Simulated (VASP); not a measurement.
# MgO in VASP: a series of runs, part 2 of 2

VASP 6.6.1. Earlier steps stand in the parts before.

### 3 Single point, PBE+D3(BJ) (layers slid over each other)

INCAR

```
ALGO = Normal
DIPOL = 0.5 0.5 0.383
EDIFF = 1E-6
ENCUT = 520
GGA = PE
GGA_COMPAT = F
IDIPOL = 3
ISIF = 2
ISMEAR = 0
IVDW = 12
LASPH = T
LCHARG = T
LDIPOL = T
LELF = T
LREAL = F
LVACPOTAV = T
LVHAR = T
LWAVE = F
NBANDS = 16
NELM = 120
NELMDL = -8
PREC = Accurate
SIGMA = 0.05
```

KPOINTS

```
k-points
0
Gamma
  9 9 1
```

POSCAR

```
MgO
1.0
    3.2945171172      0.0000000000      0.0000000000
   -1.6472585586      2.8531355167      0.0000000000
    0.0000000000      0.0000000000     17.5000000000
Mg O
2 2
Direct
    0.3333333333      0.6666666667      0.2571428571
    0.5000000000      1.0000000000      0.5085714286
    0.6666666667      0.3333333333      0.2571428571
    0.1666666667      1.3333333333      0.5085714286
```

Potentials or basis: VASP PAW PBE potentials, release 64 (Mg, O).

The run is started by

```bash
> cat potpaw_PBE.64/Mg/POTCAR potpaw_PBE.64/O/POTCAR > POTCAR
> mpirun -np 1 vasp_std > vasp.out
```

OUTCAR:

```text
EDIFF = 1E-6
   ENCUT = 520
   GGA = PE
   ISIF = 2
   ISMEAR = 0
   IVDW = 12
   LASPH = T
   LREAL = F
   NELM = 120
   NELMDL = -8
   PREC = Accurate
 IVDW          = 12

 ion  position               nearest neighbor table
   1  0.333  0.667  0.257-   3 1.90   3 1.90   3 1.90
   2  0.500  0.000  0.509-   4 1.90   4 1.90   4 1.90
   3  0.667  0.333  0.257-   1 1.90   1 1.90   1 1.90
   4  0.167  0.333  0.509-   2 1.90   2 1.90   2 1.90

  LATTYP: Found a hexagonal cell.
 ALAT       =     3.2945171172
 C/A-ratio  =     5.3118558433

  Lattice vectors:

 A1 = (   3.2945171172,   0.0000000000,   0.0000000000)
 A2 = (  -1.6472585586,   2.8531355167,   0.0000000000)
 A3 = (   0.0000000000,   0.0000000000,  17.5000000000)

Analysis of symmetry for initial positions (statically):
=====================================================================
 Subroutine PRICEL returns:
 Original cell was already a primitive cell.

 Routine SETGRP: Setting up the symmetry group for a
 hexagonal supercell.

 Subroutine GETGRP returns: Found  4 space group operations
 (whereof  2 operations were pure point group operations)
 out of a pool of 24 trial point group operations.

The static configuration has the point symmetry C_1h.
 The point group associated with its full space group is C_2h.

Analysis of symmetry for dynamics (positions and initial velocities):
=====================================================================
 Subroutine PRICEL returns:
 Original cell was already a primitive cell.

 Routine SETGRP: Setting up the symmetry group for a
 hexagonal supercell.

 Subroutine GETGRP returns: Found  4 space group operations
 (whereof  2 operations were pure point group operations)
 out of a pool of 24 trial point group operations.

The dynamic configuration has the point symmetry C_1h.
 The point group associated with its full space group is C_2h.

 Subroutine INISYM returns: Found  4 space group operations
 (whereof  2 operations are pure point group operations),
 and found     1 'primitive' translations

----------------------------------------------------------------------------------------

                                     Primitive cell

  volume of cell :     164.4948

  direct lattice vectors                    reciprocal lattice vectors
     3.294517117  0.000000000  0.000000000     0.303534620  0.175245794  0.000000000
    -1.647258559  2.853135517  0.000000000     0.000000000  0.350491589  0.000000000
     0.000000000  0.000000000 17.500000000     0.000000000  0.000000000  0.057142857

  length of vectors
     3.294517117  3.294517117 17.500000000     0.350491589  0.350491589  0.057142857

  position of ions in fractional coordinates (direct lattice)
     0.333333333  0.666666667  0.257142857
     0.500000000  0.000000000  0.508571429
     0.666666667  0.333333333  0.257142857
     0.166666667  0.333333333  0.508571429

  ion indices of the primitive-cell ions
   primitive index   ion index
                 1           1
                 2           2
                 3           3
                 4           4

[... 31 lines left out ...]
  0.222222  0.000000  0.000000      4.000000
  0.000000  0.222222  0.000000      2.000000
  0.333333  0.000000  0.000000      4.000000
[... 16 lines left out ...]
 -0.222222 -0.444444  0.000000      4.000000
  0.444444  0.333333  0.000000      4.000000
   k-points           NKPTS =     25   k-points in BZ     NKDIM =     25   number of bands    NBANDS=     16
   number of dos      NEDOS =    301   number of ions     NIONS =      4
   total plane-waves  NPLWV = 109760
   dimension x,y,z NGX =    28 NGY =   28 NGZ =  140
   dimension x,y,z NGXF=    56 NGYF=   56 NGZF=  280
   ions per type =               2   2
   NGX,Y,Z   is equivalent  to a cutoff of  14.13, 14.13, 13.30 a.u.
   NGXF,Y,Z  is equivalent  to a cutoff of  28.26, 28.26, 26.60 a.u.
 SYSTEM =  unknown system
   PREC   = accura    normal or accurate (medium, high low for compatibility)
   ISTART =      0    job   : 0-new  1-cont  2-samecut
   ICHARG =      2    charge: 1-file 2-atom 10-const
   ISPIN  =      1    spin polarized calculation?
   LNONCOLLINEAR =      F non collinear calculations
   LSORBIT =      F    spin-orbit coupling
   LASPH  =      T    aspherical Exc in radial PAW
   ENCUT  =  520.0 eV  38.22 Ry    6.18 a.u.   6.13  6.13 32.54*2*pi/ulx,y,z
   NELM   =    120;   NELMIN=  2; NELMDL= -8     # of ELM steps
   EDIFF  = 0.1E-05   stopping-criterion for ELM
   LREAL  =      F    real-space projection
   EDIFFG = 0.1E-04   stopping-criterion for IOM
   NSW    =      0    number of steps for IOM
   IBRION =     -1    ionic relax: 0-MD 1-quasi-New 2-CG
   NFREE  =      0    steps in history (QN), initial steepest desc. (CG)
   ISIF   =      2    stress and relaxation
   ISYM   =      2    0-nonsym 1-usesym 2-fastsym
   POTIM  = 0.5000    time-step for ionic-motion
   TEBEG  =    0.0;   TEEND  =   0.0 temperature during run
   PSTRESS=    0.0 pullay stress
   NELECT =      16.0000    total number of electrons
   NUPDOWN=      -1.0000    fix difference up-down
   EMIN   =  10.00;   EMAX   =-10.00  energy-range for DOS
   EFERMI =   0.00;   METHOD = LEGACY
   ISMEAR =     0;   SIGMA  =   0.05  broadening in eV -4-tet -1-fermi 0-gaus
   EFERMI_NEDOS =   21; number of points for ismear=-14 and -15
   IALGO  =     38    algorithm
   IMIX   =      4    mixing-type and parameters
     AMIX     =   0.40;   BMIX     =  1.00
     AMIX_MAG =   1.60;   BMIX_MAG =  1.00
  volume/ion in A,a.u.               =      41.12       277.52
  Fermi-wavevector in a.u.,A,eV,Ry     =   0.752889  1.422753  7.712344  0.566841
  Thomas-Fermi vector in A             =   1.850203
   LORBIT       =      0    0 simple, 1 ext, 2 COOP (PROOUT), +10 PAW based schemes
   GGA     = PE    functional components
   LHFCALC =     F    Hartree Fock is set to
   AEXX    =    0.0000 exact exchange contribution
   IVDW    =    12    specifies the selected vdW correction
   LEPSILON=     F    determine dielectric tensor
   LRPA    =     F    only Hartree local field effects (RPA)
 non-spin polarized calculation
 Gauss-broadening in eV      SIGMA  =   0.05
  energy-cutoff  :      520.00
  volume of cell :      164.49
 maximum number of plane-waves:      4470
 NGX is ok and might be reduce to    28
   NGX = 13   NGY = 13   NGZ = 65

 dipolmoment           0.000000      0.000000     -0.000000 electrons x Angstroem

 number of electron      15.9999997 magnetization

 dipolmoment           0.000000      0.000000      0.000001 electrons x Angstroem

 Free energy of the ion-electron system (eV)
  ---------------------------------------------------
  ext. energy  EPLUGINS =         0.00000000
  ---------------------------------------------------
  free energy    TOTEN  =       -21.97565571 eV

  energy without entropy =      -21.97565571  energy(sigma->0) =      -21.97565571

 E-fermi :  -3.4073     XC(G=0):  -3.8662

 val. band max:       -3.6452381940   @ k =   0.3333   0.3333   0.0000
 cond. band min:      -0.6373411439   @ k =   0.0000   0.0000   0.0000
 fundamental gap:      3.0078970500
 Fermi energy:        -3.4072940828

 k-point     1 :       0.0000    0.0000    0.0000
  band No.  band energies     occupation
      1     -19.0134      2.00000
      2     -19.0055      2.00000
      3      -4.7985      2.00000
      4      -4.4524      2.00000
      5      -3.9897      2.00000
      6      -3.9896      2.00000
[... 433 lines left out ...]
      3      -5.6535      2.00000
      4      -5.6410      2.00000
      5      -4.8094      2.00000
      6      -4.7901      2.00000
[... 8 lines left out ...]
     15       6.4025      0.00000
     16       6.4835      0.00000

 [... further k-points ...]

------------------------ aborting loop because EDIFF is reached ----------------------------------------

 Edisp (eV)   -0.40347

 E8    (eV) :    -0.1619

  FORCE on cell =-STRESS in cart. coord.  units (eV):
  Direction    XX          YY          ZZ          XY          YZ          ZX
  --------------------------------------------------------------------------------------
  -------------------------------------------------------------------------------------
  Total      -0.10595    -0.15821    -0.39297     0.00000     0.08683     0.00000
  in kB      -1.03200    -1.54093    -3.82752     0.00000     0.84572     0.00000
  external pressure =       -2.13 kB  Pullay stress =        0.00 kB

 VOLUME and BASIS-vectors are now :
 -----------------------------------------------------------------------------
  energy-cutoff  :      520.00
  volume of cell :      164.49
      direct lattice vectors                 reciprocal lattice vectors
     3.294517117  0.000000000  0.000000000     0.303534620  0.175245794  0.000000000
    -1.647258559  2.853135517  0.000000000     0.000000000  0.350491589  0.000000000
     0.000000000  0.000000000 17.500000000     0.000000000  0.000000000  0.057142857

 POSITION                                       TOTAL-FORCE (eV/Angst)
 -----------------------------------------------------------------------------------
     -0.00000      1.90209      4.50000        -0.000000     -0.012865      0.072898
      1.64726      0.00000      8.90000         0.000000      0.012865     -0.072898
      1.64726      0.95105      4.50000         0.000000     -0.006897      0.004995
      0.00000      0.95105      8.90000        -0.000000      0.006897     -0.004995
 -----------------------------------------------------------------------------------
    total drift:                               -0.000000     -0.000000     -0.000002

  FREE ENERGIE OF THE ION-ELECTRON SYSTEM (eV)
  ---------------------------------------------------
  free  energy   TOTEN  =       -22.3791243932 eV

  energy  without entropy=      -22.3791243932  energy(sigma->0) =      -22.37912439

 vacuum level on the upper side and lower side of the slab         1.880         1.880
```

Wall time 2.2 min (1 thread of Intel Xeon (Emerald Rapids), shared host); peak memory 0.34 GiB.

Results:

```
Free energy                : -22.3791 eV
Largest force              : 0.074 eV/Å
Band gap on the k mesh     : 3.01 eV (least direct gap 3.35 eV)
Dispersion energy per atom : -0.101 eV
```

Forces on the atoms (eV/Å):
```
Mg   0.000 -0.013  0.073
Mg   0.000  0.013 -0.073
O    0.000 -0.007  0.005
O    0.000  0.007 -0.005
```

Levels at points of the mesh, in eV from the valence-band top:
| k point | band 5 | band 6 | band 7 | band 8 | band 9 | band 10 | band 11 | band 12 |
| --- | --- | --- | --- | --- | --- | --- | --- | --- |
| (0.00, 0.00, 0.00) | -0.34 | -0.34 | -0.34 | -0.34 | 3.01 | 3.98 | 5.08 | 6.26 |

Caveat: the cell differs from its parent crystal (layers slid over each other).
